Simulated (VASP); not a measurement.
# AlN (P6_3mc) in VASP: elastic constants with r2SCAN

Aim: the elastic constants of AlN with r2SCAN.

All numbers are computed with VASP 6.6.1; they aren't measurements. Logs are shortened: lines on timing, memory, paths and dates and some standing lists are left out, and cuts for length are marked.

## Step 1: The cell of the first run

It takes space group P6_3mc (No. 186, hexagonal). The conventional cell has a = 3.113 Å, b = 3.113 Å, c = 4.981 Å, α = 90.00°, β = 90.00°, γ = 120.00°. Al (site symmetry 3m) has 4 N at 1.89 Å within 2.5 Å. Within 2.5 Å of N (site symmetry 3m) lie 4 Al at 1.89 Å.

## Step 2: Elastic constants, r2SCAN

The input, INCAR:

```
  PREC = Accurate
  ENCUT = 660
  EDIFF = 1E-8
  ISMEAR = 0
  SIGMA = 0.01
  LREAL = False
  LASPH = True
  NELM = 120
  ALGO = Normal
  ISIF = 3
  LWAVE = False
  LCHARG = False
  METAGGA = R2SCAN
  LMIXTAU = True
  IBRION = 6
  NFREE = 2
  POTIM = 0.015
  NSW = 1
  GGA_COMPAT = False
  KPAR = 4
```

The input, KPOINTS:

```
regular mesh
0
Gamma
  8 8 5
```

The input, POSCAR:

```
AlN
1.0
    3.1130000000      0.0000000000      0.0000000000
   -1.5565000000      2.6959370820      0.0000000000
    0.0000000000      0.0000000000      4.9810000000
Al N
2 2
Direct
    0.6666666667      0.3333333333      0.5000000000
    0.3333333333      0.6666666667      0.0000000000
    0.6666666667      0.3333333333      0.8800000000
    0.3333333333      0.6666666667      0.3800000000
```

Potentials or basis: VASP PAW PBE potentials, release 64 (Al, N).

Command:

```bash
$ cat potpaw_PBE.64/Al/POTCAR potpaw_PBE.64/N/POTCAR > POTCAR
$ mpirun -np 4 vasp_std > vasp.out
```

OUTCAR:

```text
PREC = Accurate
   ENCUT = 660
   EDIFF = 1E-8
   ISMEAR = 0
   LREAL = False
   LASPH = True
   NELM = 120
   ISIF = 3
   METAGGA = R2SCAN
   IBRION = 6
   NFREE = 2
   POTIM = 0.015
   NSW = 1

 ion  position               nearest neighbor table
   1  0.667  0.333  0.500-   3 1.89   4 1.89   4 1.89   4 1.89   2 3.07   2 3.07   2 3.07   2 3.07
                             2 3.07   2 3.07
   2  0.333  0.667  0.000-   4 1.89   3 1.89   3 1.89   3 1.89   1 3.07   1 3.07   1 3.07   1 3.07
                             1 3.07   1 3.07
   3  0.667  0.333  0.880-   1 1.89   2 1.89   2 1.89   2 1.89
   4  0.333  0.667  0.380-   2 1.89   1 1.89   1 1.89   1 1.89

  LATTYP: Found a hexagonal cell.
 ALAT       =     3.1130000000
 C/A-ratio  =     1.6000642467

  Lattice vectors:

 A1 = (   3.1130000000,   0.0000000000,   0.0000000000)
 A2 = (  -1.5565000000,   2.6959370820,   0.0000000000)
 A3 = (   0.0000000000,   0.0000000000,   4.9810000000)

Analysis of symmetry for initial positions (statically):
=====================================================================
 Subroutine PRICEL returns:
 Original cell was already a primitive cell.

 Routine SETGRP: Setting up the symmetry group for a
 hexagonal supercell.

 Subroutine GETGRP returns: Found 12 space group operations
 (whereof  6 operations were pure point group operations)
 out of a pool of 24 trial point group operations.

The static configuration has the point symmetry C_3v.
 The point group associated with its full space group is C_6v.

Analysis of symmetry for dynamics (positions and initial velocities):
=====================================================================
 Subroutine PRICEL returns:
 Original cell was already a primitive cell.

 Routine SETGRP: Setting up the symmetry group for a
 hexagonal supercell.

 Subroutine GETGRP returns: Found 12 space group operations
 (whereof  6 operations were pure point group operations)
 out of a pool of 24 trial point group operations.

The dynamic configuration has the point symmetry C_3v.
 The point group associated with its full space group is C_6v.

 Subroutine INISYM returns: Found 12 space group operations
 (whereof  6 operations are pure point group operations),
 and found     1 'primitive' translations

----------------------------------------------------------------------------------------

                                     Primitive cell

  volume of cell :      41.8028

  direct lattice vectors                    reciprocal lattice vectors
     3.113000000  0.000000000  0.000000000     0.321233537  0.185464269  0.000000000
    -1.556500000  2.695937082  0.000000000     0.000000000  0.370928538  0.000000000
     0.000000000  0.000000000  4.981000000     0.000000000  0.000000000  0.200762899

  length of vectors
     3.113000000  3.113000000  4.981000000     0.370928538  0.370928538  0.200762899

  position of ions in fractional coordinates (direct lattice)
     0.666666667  0.333333333  0.500000000
     0.333333333  0.666666667  0.000000000
     0.666666667  0.333333333  0.880000000
     0.333333333  0.666666667  0.380000000

  ion indices of the primitive-cell ions
   primitive index   ion index
                 1           1
                 2           2
                 3           3
                 4           4

----------------------------------------------------------------------------------------
[... 126 lines left out ...]
  --------------------------------------------------------------------------------------
  -------------------------------------------------------------------------------------
  Total       -0.4902613     -0.4902613     -0.0219180      0.0000000     -0.0000000     -0.0000000
  in kB      -18.7902594    -18.7902594     -0.8400535      0.0000000     -0.0000000     -0.0000000
  external PRESSURE =     -12.8068574 kB  Pullay stress =       0.0000000 kB
[... 95 lines left out ...]
  FREE ENERGIE OF THE ION-ELECTRON SYSTEM (eV)
  ---------------------------------------------------
  free  energy   TOTEN  =       -38.4452319373 eV

  energy  without entropy=      -38.4452319373  energy(sigma->0) =      -38.44523194

[... ionic steps 4 to 18 ...]

--------------------------------------- Ionic step       19  -------------------------------------------

 number of electron      16.0000000 magnetization

------------------------ aborting loop because EDIFF is reached ----------------------------------------
[... 71 lines left out ...]
--------------------------------------- Ionic step       21  -------------------------------------------

 number of electron      16.0000001 magnetization

 Free energy of the ion-electron system (eV)
  ---------------------------------------------------
  ext. energy  EPLUGINS =         0.00000000
  ---------------------------------------------------
  free energy    TOTEN  =       -38.44796187 eV

  energy without entropy =      -38.44796187  energy(sigma->0) =      -38.44796187

 E-fermi :   5.8714     XC(G=0): -11.3957

 val. band max:        5.8282038052   @ k =   0.0000   0.0000   0.0000
 cond. band min:      10.7496259682   @ k =   0.0000   0.0000   0.0000
 fundamental gap:      4.9214221630
 Fermi energy:         5.8714468692

 k-point     1 :       0.0000    0.0000    0.0000
  band No.  band energies     occupation
      1     -10.0786      2.00000
      2      -7.9623      2.00000
      3      -0.1866      2.00000
      4       5.0089      2.00000
      5       5.0089      2.00000
      6       5.6727      2.00000
      7       5.6727      2.00000
      8       5.8282      2.00000
      9      10.7496      0.00000
     10      13.3470      0.00000
     11      17.4133      0.00000
     12      17.8754      0.00000
[... 331 lines left out ...]
 k-point    24 :       0.3750    0.0000    0.4000
  band No.  band energies     occupation
      1      -8.2172      2.00000
      2      -7.8526      2.00000
      3       0.5871      2.00000
      4       0.9798      2.00000
      5       3.8055      2.00000
      6       4.3122      2.00000
      7       4.7323      2.00000
      8       4.7379      2.00000
      9      11.9632      0.00000
     10      12.5467      0.00000
     11      15.8713      0.00000
     12      16.6426      0.00000

 [... further k-points ...]
[... 5 lines left out ...]
  --------------------------------------------------------------------------------------
  -------------------------------------------------------------------------------------
  Total       -0.5678782     -0.5678782      0.1794619      0.0000000      0.0000000      0.0000000
  in kB      -21.7650858    -21.7650858      6.8782404      0.0000000      0.0000000      0.0000000
  external PRESSURE =     -12.2173104 kB  Pullay stress =       0.0000000 kB
[... 19 lines left out ...]
  FREE ENERGIE OF THE ION-ELECTRON SYSTEM (eV)
  ---------------------------------------------------
  free  energy   TOTEN  =       -38.4479618733 eV

  energy  without entropy=      -38.4479618733  energy(sigma->0) =      -38.44796187

 INTERNAL STRAIN TENSORS FROM STRAINED CELLS
 ============================================

 INTERNAL STRAIN TENSOR FOR ION    1 for displacements in x,y,z  (eV/Angst):
          X           Y           Z          XY          YZ          ZX
  --------------------------------------------------------------------------------
  x     0.00000    -0.00000     0.00000     8.38694    -0.00000    -5.10736
  y     8.41855    -8.43690    -0.00000     0.00000    -4.97958    -0.00000
  z    -5.28754    -5.29006    13.07263     0.00013    -0.00506    -0.00001

 INTERNAL STRAIN TENSORS FROM DISPLACED ATOMS
 ============================================

 INTERNAL STRAIN TENSOR FOR ION    1 for displacements in x,y,z  (eV/Angst):
          X           Y           Z          XY          YZ          ZX
  --------------------------------------------------------------------------------
  x     0.00000     0.00000    -0.00000     8.38983    -0.00000    -5.11807
  y     8.38983    -8.38983     0.00000     0.00000    -5.11808     0.00000
  z    -5.26453    -5.26453    12.94495     0.00000     0.00000     0.00000

 INTERNAL STRAIN TENSOR FOR ION    4 for displacements in x,y,z  (eV/Angst):
          X           Y           Z          XY          YZ          ZX
  --------------------------------------------------------------------------------
  x     0.00000     0.00000     0.00000   -10.15916     0.00000     5.11809
  y   -10.15916    10.15916     0.00000     0.00000     5.11810    -0.00000
  z     5.28388     5.28388   -12.77287     0.00000     0.00000     0.00000

 Eigenvectors and eigenvalues of the dynamical matrix
 ----------------------------------------------------

   1 f  =   22.433799 THz   140.955717 2PiTHz  748.310992 cm-1    92.778697 meV
             X         Y         Z           dx          dy          dz
      1.556500  0.898646  2.490500     0.000000   -0.000000   -0.009896
     -0.000000  1.797291  0.000000     0.000000   -0.000000    0.009896
      1.556500  0.898646  4.383280    -0.000000    0.000000   -0.707038
     -0.000000  1.797291  1.892780    -0.000000    0.000000    0.707038
[... 71 lines left out ...]
  12 f/i=    0.061083 THz     0.383796 2PiTHz    2.037508 cm-1     0.252619 meV
             X         Y         Z           dx          dy          dz
      1.556500  0.898646  2.490500    -0.000000   -0.000000   -0.572417
     -0.000000  1.797291  0.000000    -0.000000   -0.000000   -0.572417
      1.556500  0.898646  4.383280    -0.000000   -0.000000   -0.415136
     -0.000000  1.797291  1.892780    -0.000000   -0.000000   -0.415136

--------------------------------------------------------------------------------------------------------

 ELASTIC MODULI CONTR FROM IONIC RELAXATION (kBar)
 Direction    XX          YY          ZZ          XY          YZ          ZX
 --------------------------------------------------------------------------------
 XX        -639.9986    330.3046    377.5396      0.0000      0.0000      0.0000
 YY         330.3046   -639.9986    377.5396     -0.0000      0.0000     -0.0000
 ZZ         377.5396    377.5396   -920.4966     -0.0000     -0.0000      0.0000
 XY           0.0000     -0.0000     -0.0000   -485.1516     -0.0000     -0.0000
 YZ          -0.0000      0.0000     -0.0000     -0.0000   -132.3393      0.0000
 ZX           0.0000     -0.0000      0.0000     -0.0000      0.0000   -132.3390
 --------------------------------------------------------------------------------

 TOTAL ELASTIC MODULI (kBar)
 Direction    XX          YY          ZZ          XY          YZ          ZX
 --------------------------------------------------------------------------------
 XX        4061.6197   1342.9580   1022.4891      0.0000      0.0000      0.0000
 YY        1342.9580   4061.6197   1022.4891     -0.0000      0.0000     -0.0000
 ZZ        1022.4891   1022.4891   3922.4694     -0.0000     -0.0000      0.0000
 XY           0.0000     -0.0000     -0.0000   1359.3309     -0.0000     -0.0000
 YZ          -0.0000      0.0000     -0.0000     -0.0000   1230.3102      0.0000
 ZX           0.0000     -0.0000      0.0000     -0.0000      0.0000   1230.3103
 --------------------------------------------------------------------------------
```

Wall time 18 min (4 MPI ranks of Intel Xeon Platinum 8259CL at 2.50GHz (Skylake/Cascade Lake), shared host); peak memory 0.35 GiB.

Results:

```yaml
Voigt_bulk_modulus: 208 GPa
Highest_phonon_frequency_at_Γ_LO-TO_splitting_left_out: 748 cm⁻¹
```

Phonon frequencies in cm⁻¹ (negative: imaginary):
| q point | frequencies |
| --- | --- |
| (0.000, 0.000, 0.000) | -2 0 0 249 249 568 637 656 656 669 669 748 |

Elastic tensor in Voigt notation (GPa, in the Cartesian axes of the cell as first typed):
```
404 132 101   0   0   0
132 404 101   0   0   0
101 101 392   0   0   0
  0   0   0 123   0   0
  0   0   0   0 123   0
  0   0   0   0   0 136
```

Clamped-ion elastic tensor (GPa):
```
468  99  64   0   0   0
 99 468  64   0   0   0
 64  64 484   0   0   0
  0   0   0 136   0   0
  0   0   0   0 136   0
  0   0   0   0   0 184
```

Pressure term: the pressures along x, y and z are −1.9, −1.9 and −0.08 GPa, from the first "in kB" line of OUTCAR. By the convention of its IBRION = 6 tables, VASP leaves the pressure out of the nine constants of the upper-left block (C11, C12, …, C33). The slopes of stress against strain, which give the moduli and decide stability, include it. So each of those nine had the mean of the pressures along its two axes added, and the others, such as C44, are unchanged. For a stress that isn't hydrostatic this is approximate, and the constants may still be off by about 1.8 GPa. That makes C11 404 GPa in place of 406, and the Voigt bulk modulus 208 GPa in place of 209. The table in the OUTCAR excerpt is as VASP printed it.

Caveat: the cell is under stress, which shifts elastic constants; the PAW data sets were made with another functional, which shifts forces and pressure a little.
